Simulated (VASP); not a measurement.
# ZrB2 in VASP: further runs

The runs below take ZrB2 through single point, with LDA.

Program: VASP 6.6.1. These are calculated values, not measurements. Logs are shortened: lines on timing, memory, paths and dates and some standing lists are left out, and cuts for length are marked.

### 1 The cell of the first run

Symmetry: P6mm, No. 183, hexagonal system. Conventional cell: a = 3.170 Å, b = 3.170 Å, c = 3.533 Å, α = 90.00°, β = 90.00°, γ = 120.00°. Zr (site symmetry 6mm) has 12 B at 2.48 to 2.61 Å and 6 Zr at 3.17 Å within 3.3 Å. Within 2.5 Å of B (site symmetry 3m) lie 3 B at 1.83 Å and 3 Zr at 2.48 Å.

### 2 Single point, LDA

INCAR

```
PREC = Accurate
ENCUT = 500
EDIFF = 1E-6
ISMEAR = -1
SIGMA = 0.02
LREAL = False
LASPH = True
NELM = 120
ALGO = Normal
ISIF = 2
LWAVE = False
LCHARG = False
GGA = CA
NBANDS = 16
GGA_COMPAT = False
```

KPOINTS

```
Automatic mesh
0
Gamma
  15 15 11
```

POSCAR

```
ZrB2
1.0
    3.1700000000      0.0000000000      0.0000000000
   -1.5850000000      2.7453005300      0.0000000000
    0.0000000000      0.0000000000      3.5330000000
Zr B
1 2
Direct
    0.0000000000      0.0000000000      0.0283045570
    0.6666666667      0.3333333333      0.5000000000
    0.3333333333      0.6666666667      0.5000000000
```

Potentials or basis: VASP PAW LDA potentials, release 64 (Zr_sv, B).

Command:

```console
$ cat potpaw_LDA.64/Zr_sv/POTCAR potpaw_LDA.64/B/POTCAR > POTCAR
$ mpirun -np 1 vasp_std > vasp.out
```

OUTCAR:

```text
PREC = Accurate
   ENCUT = 500
   EDIFF = 1E-6
   ISMEAR = -1
   LREAL = False
   LASPH = True
   NELM = 120
   ISIF = 2
   GGA = CA

 ion  position               nearest neighbor table
   1  0.000  0.000  0.028-   2 2.48   3 2.48   2 2.48   3 2.48   2 2.48   3 2.48   2 2.61   3 2.61
                             2 2.61   3 2.61   3 2.61   2 2.61
   2  0.667  0.333  0.500-   3 1.83   3 1.83   3 1.83   1 2.48   1 2.48   1 2.48   1 2.61   1 2.61
                             1 2.61
   3  0.333  0.667  0.500-   2 1.83   2 1.83   2 1.83   1 2.48   1 2.48   1 2.48   1 2.61   1 2.61
                             1 2.61

  LATTYP: Found a hexagonal cell.
 ALAT       =     3.1700000000
 C/A-ratio  =     1.1145110410

  Lattice vectors:

 A1 = (   3.1700000000,   0.0000000000,   0.0000000000)
 A2 = (  -1.5850000000,   2.7453005300,   0.0000000000)
 A3 = (   0.0000000000,   0.0000000000,   3.5330000000)

Analysis of symmetry for initial positions (statically):
=====================================================================
 Subroutine PRICEL returns:
 Original cell was already a primitive cell.

 Routine SETGRP: Setting up the symmetry group for a
 hexagonal supercell.

 Subroutine GETGRP returns: Found 12 space group operations
 (whereof 12 operations were pure point group operations)
 out of a pool of 24 trial point group operations.

The static configuration has the point symmetry C_6v.

Analysis of symmetry for dynamics (positions and initial velocities):
=====================================================================
 Subroutine PRICEL returns:
 Original cell was already a primitive cell.

 Routine SETGRP: Setting up the symmetry group for a
 hexagonal supercell.

 Subroutine GETGRP returns: Found 12 space group operations
 (whereof 12 operations were pure point group operations)
 out of a pool of 24 trial point group operations.

The dynamic configuration has the point symmetry C_6v.

 Subroutine INISYM returns: Found 12 space group operations
 (whereof 12 operations are pure point group operations),
 and found     1 'primitive' translations

----------------------------------------------------------------------------------------

                                     Primitive cell

  volume of cell :      30.7463

  direct lattice vectors                    reciprocal lattice vectors
     3.170000000  0.000000000  0.000000000     0.315457413  0.182129422  0.000000000
    -1.585000000  2.745300530  0.000000000     0.000000000  0.364258845  0.000000000
     0.000000000  0.000000000  3.533000000     0.000000000  0.000000000  0.283045570

  length of vectors
     3.170000000  3.170000000  3.533000000     0.364258845  0.364258845  0.283045570

  position of ions in fractional coordinates (direct lattice)
     0.000000000  0.000000000  0.028304557
     0.666666667  0.333333333  0.500000000
     0.333333333  0.666666667  0.500000000

  ion indices of the primitive-cell ions
   primitive index   ion index
                 1           1
                 2           2
                 3           3

----------------------------------------------------------------------------------------

 KPOINTS: Automatic mesh

Automatic generation of k-mesh.
 Grid dimensions read from file:
 generate k-points for:   15   15   11

 Generating k-lattice:

  Cartesian coordinates                     Fractional coordinates (reciprocal lattice)
     0.021030494  0.012141961  0.000000000     0.066666667  0.000000000  0.000000000
     0.000000000  0.024283923  0.000000000     0.000000000  0.066666667  0.000000000
     0.000000000  0.000000000  0.025731415     0.000000000  0.000000000  0.090909091

  Length of vectors
     0.024283923  0.024283923  0.025731415

  Shift w.r.t. Gamma in fractional coordinates (k-lattice)
     0.000000000  0.000000000  0.000000000

 Subroutine IBZKPT returns following result:
 ===========================================

 Found    162 irreducible k-points:

 Following reciprocal coordinates:
            Coordinates               Weight
  0.000000  0.000000  0.000000      1.000000
  0.066667  0.000000  0.000000      6.000000
  0.133333  0.000000  0.000000      6.000000
  0.200000 -0.000000  0.000000      6.000000
  0.266667  0.000000  0.000000      6.000000
  0.333333 -0.000000  0.000000      6.000000
[... 16 lines left out ...]
  0.333333  0.200000  0.000000     12.000000
  0.400000  0.200000  0.000000      6.000000
 [... further k-points ...]
   k-points           NKPTS =    162   k-points in BZ     NKDIM =    162   number of bands    NBANDS=     16
   number of dos      NEDOS =    301   number of ions     NIONS =      3
   total plane-waves  NPLWV =  16128
   dimension x,y,z NGX =    24 NGY =   24 NGZ =   28
   dimension x,y,z NGXF=    48 NGYF=   48 NGZF=   56
   ions per type =               1   2
   NGX,Y,Z   is equivalent  to a cutoff of  12.59, 12.59, 13.18 a.u.
   NGXF,Y,Z  is equivalent  to a cutoff of  25.17, 25.17, 26.35 a.u.
 SYSTEM =  unknown system
   PREC   = accura    normal or accurate (medium, high low for compatibility)
   ISTART =      0    job   : 0-new  1-cont  2-samecut
   ICHARG =      2    charge: 1-file 2-atom 10-const
   ISPIN  =      1    spin polarized calculation?
   LNONCOLLINEAR =      F non collinear calculations
   LSORBIT =      F    spin-orbit coupling
   LASPH  =      T    aspherical Exc in radial PAW
   ENCUT  =  500.0 eV  36.75 Ry    6.06 a.u.   5.78  5.78  6.44*2*pi/ulx,y,z
   NELM   =    120;   NELMIN=  2; NELMDL= -5     # of ELM steps
   EDIFF  = 0.1E-05   stopping-criterion for ELM
   LREAL  =      F    real-space projection
   EDIFFG = 0.1E-04   stopping-criterion for IOM
   NSW    =      0    number of steps for IOM
   IBRION =     -1    ionic relax: 0-MD 1-quasi-New 2-CG
   NFREE  =      0    steps in history (QN), initial steepest desc. (CG)
   ISIF   =      2    stress and relaxation
   ISYM   =      2    0-nonsym 1-usesym 2-fastsym
   POTIM  = 0.5000    time-step for ionic-motion
   TEBEG  =    0.0;   TEEND  =   0.0 temperature during run
   PSTRESS=    0.0 pullay stress
   NELECT =      18.0000    total number of electrons
   NUPDOWN=      -1.0000    fix difference up-down
   EMIN   =  10.00;   EMAX   =-10.00  energy-range for DOS
   EFERMI =   0.00;   METHOD = LEGACY
   ISMEAR =    -1;   SIGMA  =   0.02  broadening in eV -4-tet -1-fermi 0-gaus
   EFERMI_NEDOS =   21; number of points for ismear=-14 and -15
   IALGO  =     38    algorithm
   IMIX   =      4    mixing-type and parameters
     AMIX     =   0.40;   BMIX     =  1.00
     AMIX_MAG =   1.60;   BMIX_MAG =  1.00
  volume/ion in A,a.u.               =      10.25        69.16
  Fermi-wavevector in a.u.,A,eV,Ry     =   1.369519  2.588016 25.518847  1.875582
  Thomas-Fermi vector in A             =   2.495387
   LORBIT       =      0    0 simple, 1 ext, 2 COOP (PROOUT), +10 PAW based schemes
   GGA     = CA    functional components
   LHFCALC =     F    Hartree Fock is set to
   AEXX    =    0.0000 exact exchange contribution
   IVDW    =     0    specifies the selected vdW correction
   LEPSILON=     F    determine dielectric tensor
   LRPA    =     F    only Hartree local field effects (RPA)
 non-spin polarized calculation
  energy-cutoff  :      500.00
  volume of cell :       30.75
 maximum number of plane-waves:       792
 NGX is ok and might be reduce to    24

 number of electron      18.0000000 magnetization

 Free energy of the ion-electron system (eV)
  ---------------------------------------------------
  ext. energy  EPLUGINS =         0.00000000
  ---------------------------------------------------
  free energy    TOTEN  =       -27.38745933 eV

  energy without entropy =      -27.38718330  energy(sigma->0) =      -27.38732132

 E-fermi :  10.4666     XC(G=0): -12.5814

 val. band max:       10.4403826257   @ k =   0.1333   0.1333   0.1818
 cond. band min:      10.5020663949   @ k =   0.4000   0.1333   0.0000
 fundamental gap:      0.0616837692
 Fermi energy:        10.4665655811

 k-point     1 :       0.0000    0.0000    0.0000
  band No.  band energies     occupation
      1     -37.8762      2.00000
      2     -16.2295      2.00000
      3     -15.6562      2.00000
      4     -15.6562      2.00000
      5      -2.0933      2.00000
      6       7.4529      2.00000
[... 8 lines left out ...]
     15      15.7774      0.00000
     16      15.7774      0.00000

 k-point     2 :       0.0667    0.0000    0.0000
  band No.  band energies     occupation
      1     -37.8711      2.00000
      2     -16.2220      2.00000
      3     -15.7008      2.00000
      4     -15.6659      2.00000
      5      -2.0041      2.00000
      6       7.4728      2.00000
[... 8 lines left out ...]
     15      16.1200      0.00000
     16      16.3339      0.00000

 k-point     3 :       0.1333    0.0000    0.0000
  band No.  band energies     occupation
      1     -37.8566      2.00000
      2     -16.2008      2.00000
      3     -15.8251      2.00000
      4     -15.6931      2.00000
      5      -1.7438      2.00000
      6       6.8678      2.00000
[... 8 lines left out ...]
     15      16.7825      0.00000
     16      17.4008      0.00000

 k-point     4 :       0.2000   -0.0000    0.0000
  band No.  band energies     occupation
      1     -37.8352      2.00000
      2     -16.1698      2.00000
      3     -16.0030      2.00000
      4     -15.7330      2.00000
      5      -1.3307      2.00000
      6       6.0127      2.00000
[... 8 lines left out ...]
     15      17.2698      0.00000
     16      18.1133      0.00000

 k-point     5 :       0.2667    0.0000    0.0000
  band No.  band energies     occupation
      1     -37.8104      2.00000
      2     -16.2052      2.00000
      3     -16.1298      2.00000
      4     -15.7782      2.00000
      5      -0.7884      2.00000
      6       5.0857      2.00000
[... 8 lines left out ...]
     15      17.8467      0.00000
     16      19.6209      0.00000

 k-point     6 :       0.3333   -0.0000    0.0000
  band No.  band energies     occupation
      1     -37.7866      2.00000
      2     -16.3877      2.00000
      3     -16.0964      2.00000
      4     -15.8211      2.00000
      5      -0.1408      2.00000
      6       4.1464      2.00000
[... 8 lines left out ...]
     15      18.7703      0.00000
     16      20.4031      0.00000
[... 267 lines left out ...]
 k-point    21 :       0.2000    0.2000    0.0000
  band No.  band energies     occupation
      1     -37.7808      2.00000
      2     -16.3453      2.00000
      3     -16.0878      2.00000
      4     -15.9263      2.00000
      5       0.0231      2.00000
      6       4.5005      2.00000
[... 8 lines left out ...]
     15      17.8572      0.00000
     16      19.6592      0.00000

 k-point    22 :       0.2667    0.2000    0.0000
  band No.  band energies     occupation
      1     -37.7632      2.00000
      2     -16.4304      2.00000
      3     -16.0620      2.00000
      4     -16.0097      2.00000
      5       0.7063      2.00000
      6       3.8729      2.00000
[... 8 lines left out ...]
     15      18.5815      0.00000
     16      20.2893      0.00000

 k-point    23 :       0.3333    0.2000    0.0000
  band No.  band energies     occupation
      1     -37.7512      2.00000
      2     -16.4835      2.00000
      3     -16.0705      2.00000
      4     -16.0440      2.00000
      5       1.4690      2.00000
      6       3.1158      2.00000
[... 8 lines left out ...]
     15      19.5842      0.00000
     16      20.4347      0.00000

 k-point    24 :       0.4000    0.2000    0.0000
  band No.  band energies     occupation
      1     -37.7469      2.00000
      2     -16.5013      2.00000
      3     -16.0926      2.00000
      4     -16.0378      2.00000
      5       2.2137      2.00000
      6       2.3636      2.00000
[... 8 lines left out ...]
     15      19.8218      0.00000
     16      20.6015      0.00000

 [... further k-points ...]

------------------------ aborting loop because EDIFF is reached ----------------------------------------

  FORCE on cell =-STRESS in cart. coord.  units (eV):
  Direction    XX          YY          ZZ          XY          YZ          ZX
  --------------------------------------------------------------------------------------
  -------------------------------------------------------------------------------------
  Total       -1.4337280     -1.4337280     -1.3001144      0.0000000     -0.0000000     -0.0000000
  in kB      -74.7110026    -74.7110026    -67.7484482      0.0000000     -0.0000000     -0.0000000
  external PRESSURE =     -72.3901511 kB  Pullay stress =       0.0000000 kB

 VOLUME and BASIS-vectors are now :
 -----------------------------------------------------------------------------
  energy-cutoff  :      500.00
  volume of cell :       30.75
      direct lattice vectors                 reciprocal lattice vectors
     3.170000000  0.000000000  0.000000000     0.315457413  0.182129422  0.000000000
    -1.585000000  2.745300530  0.000000000     0.000000000  0.364258845  0.000000000
     0.000000000  0.000000000  3.533000000     0.000000000  0.000000000  0.283045570

 POSITION                                       TOTAL-FORCE (eV/Angst)
 -----------------------------------------------------------------------------------
      0.00000      0.00000      0.10000         0.000000      0.000000     -1.358417
      1.58500      0.91510      1.76650        -0.000000     -0.000000      0.679208
     -0.00000      1.83020      1.76650        -0.000000     -0.000000      0.679208
 -----------------------------------------------------------------------------------
    total drift:                               -0.000000     -0.000000      0.000111

  FREE ENERGIE OF THE ION-ELECTRON SYSTEM (eV)
  ---------------------------------------------------
  free  energy   TOTEN  =       -27.3874593338 eV

  energy  without entropy=      -27.3871833006  energy(sigma->0) =      -27.38732132
```

Run time: 36 s. Hardware: 1 thread of Intel Xeon 8481C, shared host; peak memory 0.19 GiB.

Results:

```
Free energy            : -27.3875 eV
Pressure               : -7.2 GPa
Largest force          : 1.358 eV/Å
Band gap on the k mesh : zero (bands 9 and 10 overlap by 0.88 eV)
```

Forces in eV/Å, atoms in the order of the input:
```
Zr   0.000  0.000 -1.358
B    0.000  0.000  0.679
B    0.000  0.000  0.679
```

Levels at points of the mesh, in eV from the Fermi level:
```csv
k point,band 5,band 6,band 7,band 8,band 9,band 10,band 11,band 12,band 13,band 14
"(0.00, 0.00, 0.00)",-12.56,-3.01,-2.68,-2.68,-1.85,3.22,3.22,4.17,4.17,4.96
```

Caveat: the cell stands under tension; forces of over 1 eV/Å act on the atoms, so gaps and moduli don't describe the material at rest.

### 3 Single point, LDA

This run uses another cell than the first one, of 9.94 Å³/atom.

INCAR

```
SYSTEM = ZrB2
PREC = Accurate
ENCUT = 500
EDIFF = 1E-6
ISMEAR = -1
SIGMA = 0.02
LREAL = .False.
LASPH = .True.
NELM = 120
ALGO = Normal
ISIF = 2
LWAVE = .False.
LCHARG = .True.
GGA = CA
LELF = .True.
LVHAR = .True.
NBANDS = 16
GGA_COMPAT = .False.
```

KPOINTS

```
Automatic mesh
0
Gamma
  15 15 11
  0 0 0
```

POSCAR

```
ZrB2
1.0
    3.1379776086      0.0000000000      0.0000000000
   -1.5689888043      2.7175683256      0.0000000000
    0.0000000000      0.0000000000      3.4973106912
Zr B
1 2
Direct
    0.0000000000      0.0000000000      0.0000000000
    0.6666666667      0.3333333333      0.5000000000
    0.3333333333      0.6666666667      0.5000000000
```

Potentials or basis: VASP PAW LDA potentials, release 64 (Zr_sv, B).

Command:

```console
$ cat potpaw_LDA.64/Zr_sv/POTCAR potpaw_LDA.64/B/POTCAR > POTCAR
$ mpirun -np 1 vasp_std > vasp.out
```

Run time: 59 s. Hardware: 1 thread of Intel Xeon 8481C, shared host; peak memory 0.19 GiB.

It converged, with:

```
Free energy            : -27.4817 eV
Pressure               : -1.0 GPa
Band gap on the k mesh : zero (bands 9 and 10 overlap by 0.94 eV)
```

Stress tensor (GPa, compression positive):
```
-0.86  0.00  0.00
 0.00 -0.86  0.00
 0.00  0.00 -1.17
```

Levels at points of the mesh, in eV from the Fermi level:
| k point | band 7 | band 8 | band 9 | band 10 | band 11 | band 12 |
| --- | --- | --- | --- | --- | --- | --- |
| (0.00, 0.00, 0.00) | -2.67 | -2.64 | -2.26 | 3.53 | 3.53 | 4.32 |

The gap in the log of VASP goes by the Fermi energy; the results here count the filled bands.